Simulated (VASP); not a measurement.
# Na: single point with LDA

Na:

```
Na
1.0
     3.62098    0.00000    0.00000
    -1.81049    3.13586    0.00000
     0.00000    0.00000    5.89817
Na
2
Direct
  0.20445 0.66667 0.20071
  0.79555 0.33333 0.79929
```

This cell differs from its parent crystal: atoms displaced along several vibrational modes.

* Program: VASP 6.6.1
* Task: single point
* Functional: LDA
* Potentials or basis: VASP PAW LDA potentials, release 64 (Na_pv)
* Cutoff: 520 eV
* k mesh: 15 × 15 × 8
* Occupations: gaussian, width 0.15 eV
* Spin: no spin polarisation

* Pressure: 0.8 GPa
* Largest force: 0.696 eV/Å
* Band gap on the k mesh: zero (bands 7 and 8 overlap by 3.89 eV)

Forces in eV/Å, atoms in the order of the input:
```
Na   0.150  0.160  0.661
Na  -0.150 -0.160 -0.661
```

Stress tensor (GPa, compression positive):
```
-0.08  0.88  0.67
 0.88  0.51  0.71
 0.67  0.71  2.03
```

Levels at points of the mesh, in eV from the Fermi level:
```csv
k point,band 4,band 5,band 6,band 7,band 8,band 9,band 10,band 11
"(0.00, 0.00, 0.00)",-24.99,-24.97,-24.96,-3.54,0.72,1.00,10.30,10.31
"(0.00, 0.00, 0.50)",-24.99,-24.97,-24.96,-2.76,-2.00,5.85,5.88,10.77
```

Run time: 5.3 min on 1 thread of Intel(R) Xeon(R) 6975P-C (Granite Rapids), on a shared host, peak memory 0.64 GiB.

Caveat: the cell differs from its parent crystal (atoms displaced along several vibrational modes).
